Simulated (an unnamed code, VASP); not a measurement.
**Al4Co3Ni in VASP and in the unnamed code**

```
Al Ni Co
1.0
     4.04660    0.00000    0.00000
     0.00000    4.04660    0.00000
     0.00000    0.00000    5.74586
Al Ni Co
4 1 3
Direct
  0.00000 0.50000 0.75241
  0.00000 0.50000 0.24759
  0.50000 0.00000 0.75241
  0.50000 0.00000 0.24759
  0.50000 0.50000 0.50000
  0.00000 0.00000 0.00000
  0.00000 0.00000 0.50000
  0.50000 0.50000 0.00000
```

Alike in both runs: functional PBE; k mesh 10 × 10 × 8; occupations gaussian, width 0.2 eV; collinear spin.

The unnamed code relaxed the structure, and its values are those at the end. VASP's run is a single point on that final structure, the one shown.

|  | VASP | unnamed code |
| --- | --- | --- |
| version | VASP 6.6.1 | unnamed code |
| potentials or method | VASP PAW PBE potentials, release 64 (Al, Ni, Co) | scalar-relativistic, plane waves, PAW |
| plane-wave cutoff (eV) | 520 | 420 |
| valence electrons in the cell | 49 | 81 |

```csv
,VASP,unnamed code,unnamed code less VASP
gap on the k mesh at the Fermi level (eV),none,none,-
pressure (GPa),-0.1,0.0,+0.07
net moment per atom (μB),0.09,0.09,+0.004
size of the moment on the site where the two differ most (μB),0.31,0.33,+0.026
```

Site moments also hang on the region over which each program counts them. A gap of «none» marks a metal or a gap that the smearing closes. The functional is the same, so the differences come from potentials, cutoffs and numerics. VASP's potentials hold 49 valence electrons a cell and the unnamed code's 81, so a difference there can come from the potentials and not from the codes.

Cost of the runs:

- unnamed code: 211 s of wall time on 4 threads of an Intel Xeon Platinum 8259CL (Skylake/Cascade Lake), started by `dft run input.yaml --threads 4 --pin off --max-ram 8192MiB --backend cpu --events-out ev --progress --plain --runs-dir out`.

Each run was timed once on a host shared with other jobs, which can slow it. The unnamed code's time covers its whole relaxation, of 6 steps. The unnamed code was a development build. These times show the scale of the cost.
